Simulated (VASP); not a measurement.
H26C5O8: single point with PBEsol

H26C5O8:

```
O H C
1.0
     7.51847    0.00000    0.00000
     0.00000    7.51847    0.00000
     0.00000    0.00000    7.51847
O H C
8 26 5
Direct
  0.07230 0.54042 0.62933
  0.54635 0.28998 0.14741
  0.24783 0.30083 0.42251
  0.59565 0.09746 0.46082
  0.11170 0.75478 0.34613
  0.72116 0.64433 0.81466
  0.71868 0.09084 0.85085
  0.32650 0.05336 0.96159
  0.15171 0.58570 0.72489
  0.10585 0.41306 0.61419
  0.59109 0.39001 0.08023
  0.46629 0.21003 0.07694
  0.33613 0.33775 0.32387
  0.27357 0.17768 0.45550
  0.78265 0.90282 0.52195
  0.57155 0.19490 0.38560
  0.72279 0.90504 0.28563
  0.86922 0.07106 0.39511
  0.26789 0.68833 0.12689
  0.09180 0.66275 0.43238
  0.35858 0.83368 0.27518
  0.34796 0.63559 0.35490
  0.46009 0.56172 0.82353
  0.81195 0.62680 0.72467
  0.49013 0.71025 0.66158
  0.57103 0.50992 0.61604
  0.84645 0.17099 0.06616
  0.70106 0.98788 0.77033
  0.88541 0.93585 0.01176
  0.00002 0.12787 0.89324
  0.41233 0.23090 0.75744
  0.20282 0.03970 0.01092
  0.26733 0.06183 0.68292
  0.19064 0.25557 0.79932
  0.74052 0.98971 0.40829
  0.28637 0.72294 0.25937
  0.55740 0.60600 0.72992
  0.86873 0.07681 0.96536
  0.29717 0.15060 0.79551
```

```yaml
Program: VASP 6.6.1
Task: single point
Functional: PBEsol
Potentials_or_basis: VASP PAW PBE potentials, release 64 (O, H, C)
Cutoff: 520 eV
k_mesh: 1 × 1 × 1
Occupations: fermi-dirac, width 0.02 eV
Spin: no spin polarisation
Dipole_correction: no
Further_INCAR_settings: LREAL = Auto; ALGO = Normal; EDIFF = 1e-06; NBANDS = 72
```

The pressure is -0.1 GPa. The largest force is 5.160 eV/Å and the band gap on the k mesh is 4.16 eV.

Forces in eV/Å, atoms in the order of the input:
```
O    0.252 -0.057  1.093
O   -0.708 -0.234  0.977
O    0.818  0.445 -1.060
O   -0.063 -2.094  1.662
O    0.778  1.330 -1.882
O   -0.624  0.347 -0.029
O   -0.061 -0.067 -0.308
O   -1.264  1.038 -0.660
H   -0.540 -0.292 -0.665
H    0.064  0.681 -0.449
H   -0.040  0.048 -0.500
H    0.436  0.166 -0.286
H   -1.006 -0.787  1.268
H    0.319  0.071 -0.392
H   -0.658  0.005 -0.288
H    0.262  1.234 -1.751
H   -0.127  0.522  0.594
H   -0.971 -0.429 -0.380
H   -0.028 -1.015 -2.028
H   -0.024 -0.931  0.835
H    2.131  3.777 -0.048
H    0.768 -1.322 -0.369
H   -0.504 -0.772  0.979
H    0.684 -0.216 -0.143
H   -0.193  1.906 -0.422
H    0.096 -0.245  0.828
H   -0.312  0.802  1.632
H    0.481  0.438  0.636
H    0.105  0.674  0.147
H   -1.418 -0.819  0.645
H    0.700 -0.388  0.245
H    0.911 -0.033 -0.211
H   -0.046 -0.313  0.159
H    0.029 -0.677  0.515
C    1.614  0.615  0.056
C   -3.532 -1.623  3.393
C    0.678 -1.101 -1.279
C    1.022 -1.131 -2.588
C   -0.027  0.447  0.073
```

Stress tensor (GPa, compression positive):
```
-1.74 -0.21  0.12
-0.21  1.36 -0.34
 0.12 -0.34 -0.06
```

Levels at points of the mesh, in eV from the valence-band top:
```tsv
k point	band 43	band 44	band 45	band 46	band 47	band 48	band 49	band 50	band 51	band 52
(0.00, 0.00, 0.00)	-1.14	-0.56	-0.27	-0.02	0.00	4.16	5.56	5.86	6.03	6.22
```

It took 45 s on 1 thread of Intel Xeon 8481C, on a shared host, peak memory 0.39 GiB.

Caveat: the k points lie up to 0.84 Å⁻¹ apart; the PAW data sets were made with another functional, which shifts forces and pressure a little.
